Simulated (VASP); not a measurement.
# Ta (Im-3m) in VASP: notebook, part 2 of 2

VASP 6.6.1.

## (4) Relaxation of cell and atoms, r2SCAN+rVV10

Contents of POSCAR:

```
Ta
1.0
   -1.6400000000      1.6400000000      1.6400000000
    1.6400000000     -1.6400000000      1.6400000000
    1.6400000000      1.6400000000     -1.6400000000
Ta
1
Direct
    0.0000000000      0.0000000000      0.0000000000
```

Contents of INCAR.step1:

```
PREC     = Accurate       # precision mode
ENCUT    = 550            # plane-wave cutoff, eV
ISMEAR   = 0              # smearing method
SIGMA    = 0.1            # smearing width, eV
LREAL    = F              # projectors in reciprocal space
LASPH    = T              # aspherical terms in the spheres
NELM     = 120            # most SCF steps
GGA      = PE             # functional
ALGO     = Normal         # electronic algorithm
EDIFF    = 1E-5           # SCF threshold, eV
LWAVE    = T              # write WAVECAR
LCHARG   = F              # write CHGCAR
GGA_COMPAT= F            
IBRION   = 2              # ionic algorithm
ISIF     = 3              # what is computed and relaxed
EDIFFG   = -0.005         # ionic threshold
NELMIN   = 4            
NSW      = 100            # ionic steps
```

Contents of INCAR.step2:

```
PREC     = Accurate       # precision mode
ENCUT    = 550            # plane-wave cutoff, eV
EDIFF    = 1E-7           # SCF threshold, eV
ISMEAR   = 0              # smearing method
SIGMA    = 0.1            # smearing width, eV
LREAL    = F              # projectors in reciprocal space
LASPH    = T              # aspherical terms in the spheres
NELM     = 120            # most SCF steps
ALGO     = Normal         # electronic algorithm
ISIF     = 3              # what is computed and relaxed
LWAVE    = F              # write WAVECAR
LCHARG   = F              # write CHGCAR
METAGGA  = R2SCAN         # meta-GGA
LMIXTAU  = T            
LUSE_VDW = T            
IVDW_NL  = 2            
BPARAM   = 11.95        
CPARAM   = 0.0093       
IBRION   = 2              # ionic algorithm
NSW      = 100            # ionic steps
EDIFFG   = -0.002         # ionic threshold
ISTART   = 1            
GGA_COMPAT= F            
NELMIN   = 4
```

Contents of KPOINTS:

```
regular mesh
0
Gamma
  18 18 18
```

Potentials or basis: VASP PAW PBE potentials, release 64 (Ta_pv).

Run with:

```
> cat potpaw_PBE.64/Ta_pv/POTCAR > POTCAR
> cp INCAR.step1 INCAR
> mpirun -np 1 vasp_std > vasp.out
> cp INCAR.step2 INCAR
> mpirun -np 1 vasp_std > vasp.out
```

OUTCAR:

```text
PREC = Accurate
   ENCUT = 550
   EDIFF = 1E-7
   ISMEAR = 0
   LREAL = F
   LASPH = T
   NELM = 120
   ISIF = 3
   METAGGA = R2SCAN
   IVDW_NL = 2
   BPARAM = 11.95
   IBRION = 2
   NSW = 100
   EDIFFG = -0.002
   ISTART = 1
   NELMIN = 4

 ion  position               nearest neighbor table
   1  0.000  0.000  0.000-

  LATTYP: Found a body centered cubic cell.
 ALAT       =     3.2800000000

  Lattice vectors:

 A1 = (  -1.6400000000,   1.6400000000,   1.6400000000)
 A2 = (   1.6400000000,  -1.6400000000,   1.6400000000)
 A3 = (   1.6400000000,   1.6400000000,  -1.6400000000)

Analysis of symmetry for initial positions (statically):
=====================================================================
 Subroutine PRICEL returns:
 Original cell was already a primitive cell.

 Routine SETGRP: Setting up the symmetry group for a
 body centered cubic supercell.

 Subroutine GETGRP returns: Found 48 space group operations
 (whereof 48 operations were pure point group operations)
 out of a pool of 48 trial point group operations.

The static configuration has the point symmetry O_h .

Analysis of symmetry for dynamics (positions and initial velocities):
=====================================================================
 Subroutine PRICEL returns:
 Original cell was already a primitive cell.

 Routine SETGRP: Setting up the symmetry group for a
 body centered cubic supercell.

 Subroutine GETGRP returns: Found 48 space group operations
 (whereof 48 operations were pure point group operations)
 out of a pool of 48 trial point group operations.

The dynamic configuration has the point symmetry O_h .

 Subroutine INISYM returns: Found 48 space group operations
 (whereof 48 operations are pure point group operations),
 and found     1 'primitive' translations

[... 141 lines left out ...]
  ---------------------------------------------------
  free energy    TOTEN  =       -48.40638773 eV

  energy without entropy =      -48.40102117  energy(sigma->0) =      -48.40370445

------------------------ aborting loop because EDIFF is reached ----------------------------------------

  FORCE on cell =-STRESS in cart. coord.  units (eV):
  Direction    XX          YY          ZZ          XY          YZ          ZX
  --------------------------------------------------------------------------------------
  -------------------------------------------------------------------------------------
  Total        0.4669132      0.4669132      0.4669132     -0.0000000      0.0000000      0.0000000
  in kB       42.3989636     42.3989636     42.3989636     -0.0000000      0.0000000      0.0000000
  external PRESSURE =      42.3989636 kB  Pullay stress =       0.0000000 kB
[... 86 lines left out ...]
  FREE ENERGIE OF THE ION-ELECTRON SYSTEM (eV)
  ---------------------------------------------------
  free  energy   TOTEN  =       -48.4109989125 eV

  energy  without entropy=      -48.4054952562  energy(sigma->0) =      -48.40824708

[... ionic steps 4 to 12 ...]

--------------------------------------- Ionic step       13  -------------------------------------------

 number of electron      11.0000002 magnetization

------------------------ aborting loop because EDIFF is reached ----------------------------------------
[... 65 lines left out ...]
--------------------------------------- Ionic step       15  -------------------------------------------

 number of electron      11.0000002 magnetization

 Free energy of the ion-electron system (eV)
  ---------------------------------------------------
  ext. energy  EPLUGINS =         0.00000000
  ---------------------------------------------------
  free energy    TOTEN  =       -48.41100008 eV

  energy without entropy =      -48.40550044  energy(sigma->0) =      -48.40825026

 E-fermi :   5.3205     XC(G=0): -13.7939

 val. band max:        5.3154754838   @ k =   0.3333   0.1111   0.0000
 cond. band min:       5.3523950290   @ k =   0.1111   0.1111   0.0000
 fundamental gap:      0.0369195452
 Fermi energy:         5.3204912155

 k-point     1 :       0.0000    0.0000    0.0000
  band No.  band energies     occupation
      1     -28.8761      2.00000
      2     -28.8761      2.00000
      3     -28.8761      2.00000
      4      -3.0247      2.00000
      5       6.1670      0.00000
      6       6.1670      0.00000
      7       6.1670      0.00000
      8       9.6600      0.00000
      9       9.6600      0.00000
[... 265 lines left out ...]
 k-point    24 :       0.3889    0.1111   -0.0000
  band No.  band energies     occupation
      1     -30.0403      2.00000
      2     -29.3071      2.00000
      3     -28.9386      2.00000
      4       1.1566      2.00000
      5       3.8689      2.00000
      6       5.8809      0.00000
      7       9.3737      0.00000
      8      10.7261      0.00000
      9      13.5366      0.00000

 [... further k-points ...]

------------------------ aborting loop because EDIFF is reached ----------------------------------------

  FORCE on cell =-STRESS in cart. coord.  units (eV):
  Direction    XX          YY          ZZ          XY          YZ          ZX
  --------------------------------------------------------------------------------------
  -------------------------------------------------------------------------------------
  Total        0.0018260      0.0018260      0.0018260     -0.0000000     -0.0000000     -0.0000000
  in kB        0.1625577      0.1625577      0.1625577     -0.0000000     -0.0000000     -0.0000000
  external PRESSURE =       0.1625577 kB  Pullay stress =       0.0000000 kB
[... 16 lines left out ...]
  FREE ENERGIE OF THE ION-ELECTRON SYSTEM (eV)
  ---------------------------------------------------
  free  energy   TOTEN  =       -48.4110000811 eV

  energy  without entropy=      -48.4055004402  energy(sigma->0) =      -48.40825026

 reached required accuracy - stopping structural energy minimisation
```

Wall time 26 min (1 thread of Intel Xeon 8259CL, shared host); peak memory 0.26 GiB.

What came out:

```
Free energy                           : -48.4110 eV
Relaxed volume                        : 18.00 Å³/atom
Relaxed cell                          : a = 2.859 Å, b = 2.859 Å, c = 2.859 Å, α = 109.47°, β = 109.47°, γ = 109.47°
Space group after relaxing (to 0.1 Å) : Im-3m (No. 229)
Energy gained by relaxing             : 4.6 meV/atom
Ionic steps                           : 15
Pressure after relaxing               : 0.0 GPa
Band gap on the k mesh                : zero (an odd number of electrons rules out a gap without spin polarisation)
```

Step by step:
```csv
step,energy change (eV),largest force (eV/Å),pressure (GPa),volume (Å³)
1,0.0000,0.0000,4.24,17.64
2,0.0202,0.0000,-8.84,18.86
3,-0.0046,0.0000,-0.05,18.00
4,-0.0046,0.0000,0.03,18.00
5,-0.0046,0.0000,0.03,18.00
6,-0.0046,0.0000,0.03,18.00
7,-0.0046,0.0000,0.03,18.00
8,-0.0046,0.0000,0.03,18.00
9,-0.0046,0.0000,0.03,18.00
10,-0.0046,0.0000,0.03,18.00
11,-0.0046,0.0000,0.03,18.00
12,-0.0046,0.0000,0.02,18.00
13,-0.0046,0.0000,0.02,18.00
14,-0.0046,0.0000,0.02,18.00
15,-0.0046,0.0000,0.02,18.00
```

Final structure:
```
CELL_PARAMETERS angstrom
-1.65088 1.65088 1.65088
1.65088 -1.65088 1.65088
1.65088 1.65088 -1.65088
ATOMIC_POSITIONS crystal
Ta 0.00000 0.00000 0.00000
```

Caveat: the PAW data sets were made with another functional, which shifts forces and pressure a little; spin-orbit coupling is left out, which moves the levels of the heavy elements.

## (5) The runs side by side

| task | cell | k mesh | gap on the mesh (eV) | pressure (GPa) |
| --- | --- | --- | --- | --- |
| single point | a = 2.841 Å, angles 109.5°, 1 atom | 8 × 8 × 8 | none | 1.7 |
| single point | a = 2.853 Å, angles 109.5°, 1 atom | 18 × 18 × 18 | none | 1.3 |
| relaxation of cell and atoms | relaxed from a = 2.841 Å, angles 109.5°, 1 atom | 18 × 18 × 18 | none | 0.0 |

Alike in all rows: level r2SCAN+rVV10; potentials or basis VASP PAW PBE potentials, release 64 (Ta_pv); no spin polarisation; cutoff (eV) 550; smearing gaussian 0.1 eV.

Caveats: the PAW data sets were made with another functional, which shifts forces and pressure a little; spin-orbit coupling is left out, which moves the levels of the heavy elements.

Absolute energies hang on the potentials; compare differences alone.

The gap in the log of VASP goes by the Fermi energy; the results here count the filled bands.